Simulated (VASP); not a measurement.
# Ta (R-3m) in VASP: single point with r2SCAN

Aim: the single point of Ta with r2SCAN.

Program: VASP 6.6.1. These are calculated values, not measurements. Logs are shortened: lines on timing, memory, paths and dates and some standing lists are left out, and cuts for length are marked.

## Step 1: The cell of the first run

The structure is trigonal, space group R-3m (No. 166). The conventional cell has a = 3.134 Å, b = 3.134 Å, c = 22.723 Å, α = 90.00°, β = 90.00°, γ = 120.00°. Within 4.1 Å of Ta (site symmetry -3m) lie 12 Ta at 3.11 to 3.13 Å. Within 4.1 Å of Ta (site symmetry 3m) lie 12 Ta at 3.11 to 3.13 Å.

## Step 2: Single point, r2SCAN

Input file POSCAR:

```
Ta
1.0
    1.5672173524      0.9048333602      7.5742631250
   -1.5672173524      0.9048333602      7.5742631250
    0.0000000000     -1.8096667206      7.5742631250
Ta
3
Direct
    0.0000000000      0.0000000000      0.0000000000
    0.2222200000      0.2222200000      0.2222200000
    0.7777800000      0.7777800000      0.7777800000
```

Input file INCAR.step1:

```
SYSTEM = Ta
PREC = Accurate
ENCUT = 550
ISMEAR = 0
SIGMA = 0.1
LREAL = .FALSE.
LASPH = .TRUE.
NELM = 120
NBANDS = 24
GGA = PE
ALGO = Normal
EDIFF = 1E-5
LWAVE = .TRUE.
LCHARG = .FALSE.
GGA_COMPAT = .FALSE.
```

Input file INCAR.step2:

```
SYSTEM = Ta
PREC = Accurate
ENCUT = 550
EDIFF = 1E-6
ISMEAR = 0
SIGMA = 0.1
LREAL = .FALSE.
LASPH = .TRUE.
NELM = 120
ALGO = Normal
ISIF = 2
LWAVE = .FALSE.
LCHARG = .FALSE.
METAGGA = R2SCAN
LMIXTAU = .TRUE.
NBANDS = 24
ISTART = 1
GGA_COMPAT = .FALSE.
```

Input file KPOINTS:

```
regular mesh
0
G
  6 6 6
  0 0 0
```

Potentials or basis: VASP PAW PBE potentials, release 64 (Ta_pv).

The run is started by

```sh
cat potpaw_PBE.64/Ta_pv/POTCAR > POTCAR
cp INCAR.step1 INCAR
mpirun -np 1 vasp_std > vasp.out
cp INCAR.step2 INCAR
mpirun -np 1 vasp_std > vasp.out
```

OUTCAR:

```text
SYSTEM = Ta
   PREC = Accurate
   ENCUT = 550
   EDIFF = 1E-6
   ISMEAR = 0
   LREAL = .FALSE.
   LASPH = .TRUE.
   NELM = 120
   ISIF = 2
   METAGGA = R2SCAN
   ISTART = 1

 ion  position               nearest neighbor table
   1  0.000  0.000  0.000-   3 3.11   3 3.11   2 3.11   2 3.11   3 3.11   2 3.11
   2  0.222  0.222  0.222-   3 3.11   3 3.11   3 3.11   1 3.11   1 3.11   1 3.11
   3  0.778  0.778  0.778-   2 3.11   2 3.11   2 3.11   1 3.11   1 3.11   1 3.11

  LATTYP: Found a trigonal (rhomboedric) cell.
 ALAT       =     7.7874485890
 COS(alpha) =     0.9189975651

  Lattice vectors:

 A1 = (   1.5672173524,   0.9048333602,   7.5742631250)
 A2 = (  -1.5672173524,   0.9048333602,   7.5742631250)
 A3 = (   0.0000000000,  -1.8096667206,   7.5742631250)

Analysis of symmetry for initial positions (statically):
=====================================================================
 Subroutine PRICEL returns:
 Original cell was already a primitive cell.

 Routine SETGRP: Setting up the symmetry group for a
 trigonal (rhombohedral) supercell.

 Subroutine GETGRP returns: Found 12 space group operations
 (whereof 12 operations were pure point group operations)
 out of a pool of 12 trial point group operations.

The static configuration has the point symmetry D_3d.

Analysis of symmetry for dynamics (positions and initial velocities):
=====================================================================
 Subroutine PRICEL returns:
 Original cell was already a primitive cell.

 Routine SETGRP: Setting up the symmetry group for a
 trigonal (rhombohedral) supercell.

 Subroutine GETGRP returns: Found 12 space group operations
 (whereof 12 operations were pure point group operations)
 out of a pool of 12 trial point group operations.

The dynamic configuration has the point symmetry D_3d.

 Subroutine INISYM returns: Found 12 space group operations
 (whereof 12 operations are pure point group operations),
 and found     1 'primitive' translations

----------------------------------------------------------------------------------------

                                     Primitive cell

  volume of cell :      64.4450

  direct lattice vectors                    reciprocal lattice vectors
     1.567217352  0.904833360  7.574263125     0.319036794  0.184195979  0.044008681
    -1.567217352  0.904833360  7.574263125    -0.319036794  0.184195979  0.044008681
     0.000000000 -1.809666721  7.574263125     0.000000000 -0.368391958  0.044008681

  length of vectors
     7.787448589  7.787448589  7.787448589     0.371011319  0.371011319  0.371011319

  position of ions in fractional coordinates (direct lattice)
     0.000000000  0.000000000  0.000000000
     0.222220000  0.222220000  0.222220000
     0.777780000  0.777780000  0.777780000

  ion indices of the primitive-cell ions
   primitive index   ion index
                 1           1
                 2           2
                 3           3

----------------------------------------------------------------------------------------

 KPOINTS: regular mesh

Automatic generation of k-mesh.
 Grid dimensions read from file:
 generate k-points for:    6    6    6

 Generating k-lattice:

  Cartesian coordinates                     Fractional coordinates (reciprocal lattice)
     0.053172799  0.030699330  0.007334780     0.166666667  0.000000000 -0.000000000
    -0.053172799  0.030699330  0.007334780     0.000000000  0.166666667 -0.000000000
     0.000000000 -0.061398660  0.007334780     0.000000000  0.000000000  0.166666667

  Length of vectors
     0.061835220  0.061835220  0.061835220

  Shift w.r.t. Gamma in fractional coordinates (k-lattice)
     0.000000000  0.000000000  0.000000000

 Subroutine IBZKPT returns following result:
 ===========================================

 Found     32 irreducible k-points:

 Following reciprocal coordinates:
            Coordinates               Weight
  0.000000  0.000000  0.000000      1.000000
  0.166667 -0.000000  0.000000      6.000000
  0.333333 -0.000000  0.000000      6.000000
  0.500000 -0.000000  0.000000      3.000000
  0.166667  0.166667  0.000000      6.000000
  0.333333  0.166667  0.000000     12.000000
[... 16 lines left out ...]
  0.500000  0.500000  0.166667      6.000000
 -0.333333  0.500000  0.166667     12.000000
 [... further k-points ...]
   k-points           NKPTS =     32   k-points in BZ     NKDIM =     32   number of bands    NBANDS=     24
   number of dos      NEDOS =    301   number of ions     NIONS =      3
   total plane-waves  NPLWV = 216000
   dimension x,y,z NGX =    60 NGY =   60 NGZ =   60
   dimension x,y,z NGXF=   120 NGYF=  120 NGZF=  120
   ions per type =               3
   NGX,Y,Z   is equivalent  to a cutoff of  12.81, 12.81, 12.81 a.u.
   NGXF,Y,Z  is equivalent  to a cutoff of  25.62, 25.62, 25.62 a.u.
 SYSTEM =  Ta
   PREC   = accura    normal or accurate (medium, high low for compatibility)
   ISTART =      1    job   : 0-new  1-cont  2-samecut
   ICHARG =      0    charge: 1-file 2-atom 10-const
   ISPIN  =      1    spin polarized calculation?
   LNONCOLLINEAR =      F non collinear calculations
   LSORBIT =      F    spin-orbit coupling
   LASPH  =      T    aspherical Exc in radial PAW
   ENCUT  =  550.0 eV  40.42 Ry    6.36 a.u.  14.89 14.89 14.89*2*pi/ulx,y,z
   NELM   =    120;   NELMIN=  2; NELMDL=  0     # of ELM steps
   EDIFF  = 0.1E-05   stopping-criterion for ELM
   LREAL  =      F    real-space projection
   EDIFFG = 0.1E-04   stopping-criterion for IOM
   NSW    =      0    number of steps for IOM
   IBRION =     -1    ionic relax: 0-MD 1-quasi-New 2-CG
   NFREE  =      0    steps in history (QN), initial steepest desc. (CG)
   ISIF   =      2    stress and relaxation
   ISYM   =      2    0-nonsym 1-usesym 2-fastsym
   POTIM  = 0.5000    time-step for ionic-motion
   TEBEG  =    0.0;   TEEND  =   0.0 temperature during run
   PSTRESS=    0.0 pullay stress
   NELECT =      33.0000    total number of electrons
   NUPDOWN=      -1.0000    fix difference up-down
   EMIN   =  10.00;   EMAX   =-10.00  energy-range for DOS
   EFERMI =   0.00;   METHOD = LEGACY
   ISMEAR =     0;   SIGMA  =   0.10  broadening in eV -4-tet -1-fermi 0-gaus
   EFERMI_NEDOS =   21; number of points for ismear=-14 and -15
   IALGO  =     38    algorithm
   IMIX   =      4    mixing-type and parameters
     AMIX     =   0.40;   BMIX     =  1.00
     AMIX_MAG =   1.60;   BMIX_MAG =  1.00
  volume/ion in A,a.u.               =      21.48       144.97
  Fermi-wavevector in a.u.,A,eV,Ry     =   1.309734  2.475038 23.339464  1.715402
  Thomas-Fermi vector in A             =   2.440312
   LORBIT       =      0    0 simple, 1 ext, 2 COOP (PROOUT), +10 PAW based schemes
   METAGGA = R2SCAN    functional components
   LHFCALC =     F    Hartree Fock is set to
   AEXX    =    0.0000 exact exchange contribution
   IVDW    =     0    specifies the selected vdW correction
   LEPSILON=     F    determine dielectric tensor
   LRPA    =     F    only Hartree local field effects (RPA)
 non-spin polarized calculation
 Gauss-broadening in eV      SIGMA  =   0.10
  energy-cutoff  :      550.00
  volume of cell :       64.45
 maximum number of plane-waves:      1918
   NGX = 29   NGY = 29   NGZ = 29

 number of electron      32.9999998 magnetization

 Free energy of the ion-electron system (eV)
  ---------------------------------------------------
  ext. energy  EPLUGINS =         0.00000000
  ---------------------------------------------------
  free energy    TOTEN  =      -144.14234127 eV

  energy without entropy =     -144.11724765  energy(sigma->0) =     -144.12979446

 E-fermi :   4.4925     XC(G=0): -12.7751

 val. band max:        4.4834009306   @ k =   0.5000   0.1667   0.0000
 cond. band min:       4.4974672427   @ k =   0.3333   0.1667   0.0000
 fundamental gap:      0.0140663122
 Fermi energy:         4.4925452298

 k-point     1 :       0.0000    0.0000    0.0000
  band No.  band energies     occupation
      1     -31.4305      2.00000
      2     -31.4293      2.00000
      3     -31.0376      2.00000
      4     -31.0376      2.00000
      5     -31.0347      2.00000
      6     -31.0347      2.00000
[... 16 lines left out ...]
     23       6.8818      0.00000
     24       8.3967      0.00000

 k-point     2 :       0.1667   -0.0000    0.0000
  band No.  band energies     occupation
      1     -31.4405      2.00000
      2     -31.3956      2.00000
      3     -31.1535      2.00000
      4     -31.1143      2.00000
      5     -31.0900      2.00000
      6     -31.0749      2.00000
[... 16 lines left out ...]
     23       6.5892      0.00000
     24       8.5837      0.00000

 k-point     3 :       0.3333   -0.0000    0.0000
  band No.  band energies     occupation
      1     -31.5060      2.00000
      2     -31.4717      2.00000
      3     -31.3780      2.00000
      4     -31.2491      2.00000
      5     -31.1512      2.00000
      6     -31.1413      2.00000
[... 16 lines left out ...]
     23       8.0168      0.00000
     24       8.9000      0.00000

 k-point     4 :       0.5000   -0.0000    0.0000
  band No.  band energies     occupation
      1     -31.6038      2.00000
      2     -31.5433      2.00000
      3     -31.5089      2.00000
      4     -31.2059      2.00000
      5     -31.1709      2.00000
      6     -31.1678      2.00000
[... 16 lines left out ...]
     23       9.6710      0.00000
     24       9.6764      0.00000

 k-point     5 :       0.1667    0.1667    0.0000
  band No.  band energies     occupation
      1     -31.4661      2.00000
      2     -31.3676      2.00000
      3     -31.1449      2.00000
      4     -31.1199      2.00000
      5     -31.0892      2.00000
      6     -31.0886      2.00000
[... 451 lines left out ...]
 k-point    22 :      -0.1667    0.3333    0.1667
  band No.  band energies     occupation
      1     -31.5377      2.00000
      2     -31.5148      2.00000
      3     -31.4415      2.00000
      4     -31.2579      2.00000
      5     -31.2319      2.00000
      6     -31.1844      2.00000
[... 16 lines left out ...]
     23       9.4942      0.00000
     24       9.7514      0.00000

 k-point    23 :       0.5000    0.5000    0.1667
  band No.  band energies     occupation
      1     -31.4900      2.00000
      2     -31.4393      2.00000
      3     -31.4086      2.00000
      4     -31.3200      2.00000
      5     -31.1739      2.00000
      6     -31.0667      2.00000
[... 16 lines left out ...]
     23       8.2296      0.00000
     24       8.4933      0.00000

 k-point    24 :      -0.3333    0.5000    0.1667
  band No.  band energies     occupation
      1     -31.5332      2.00000
      2     -31.4965      2.00000
      3     -31.4321      2.00000
      4     -31.2952      2.00000
      5     -31.2579      2.00000
      6     -31.1847      2.00000
[... 16 lines left out ...]
     23       8.8093      0.00000
     24       9.6826      0.00000

 [... further k-points ...]

------------------------ aborting loop because EDIFF is reached ----------------------------------------

  FORCE on cell =-STRESS in cart. coord.  units (eV):
  Direction    XX          YY          ZZ          XY          YZ          ZX
  --------------------------------------------------------------------------------------
  -------------------------------------------------------------------------------------
  Total       -9.3813776     -9.3813776     -7.7708627      0.0000000      0.0000000      0.0000000
  in kB     -233.2317793   -233.2317793   -193.1925373      0.0000000      0.0000000      0.0000000
  external PRESSURE =    -219.8853653 kB  Pullay stress =       0.0000000 kB

 VOLUME and BASIS-vectors are now :
 -----------------------------------------------------------------------------
  energy-cutoff  :      550.00
  volume of cell :       64.45
      direct lattice vectors                 reciprocal lattice vectors
     1.567217352  0.904833360  7.574263125     0.319036794  0.184195979  0.044008681
    -1.567217352  0.904833360  7.574263125    -0.319036794  0.184195979  0.044008681
     0.000000000 -1.809666721  7.574263125     0.000000000 -0.368391958  0.044008681

 POSITION                                       TOTAL-FORCE (eV/Angst)
 -----------------------------------------------------------------------------------
      0.00000      0.00000      0.00000         0.000000      0.000000     -0.000000
      0.00000     -0.00000      5.04946         0.000000      0.000000     -0.013521
      0.00000     -0.00000     17.67333         0.000000     -0.000000      0.013521
 -----------------------------------------------------------------------------------
    total drift:                                0.000000     -0.000000      0.000000

  FREE ENERGIE OF THE ION-ELECTRON SYSTEM (eV)
  ---------------------------------------------------
  free  energy   TOTEN  =      -144.1423412688 eV

  energy  without entropy=     -144.1172476513  energy(sigma->0) =     -144.12979446
```

Wall time 8 min (1 thread of Intel Xeon 8481C, shared host); peak memory 0.55 GiB.

What came out:

```
Free energy            : -144.1423 eV
Pressure               : -22.0 GPa
Largest force          : 0.014 eV/Å
Band gap on the k mesh : zero (an odd number of electrons rules out a gap without spin polarisation)
```

Forces on the atoms (eV/Å):
```
Ta   0.000  0.000  0.000
Ta   0.000  0.000 -0.014
Ta   0.000  0.000  0.014
```

Caveat: the k points lie up to 0.39 Å⁻¹ apart, too coarse for converged energies and pressures of a metal; the PAW data sets were made with another functional, which shifts forces and pressure a little; spin-orbit coupling is left out, which moves the levels of the heavy elements.
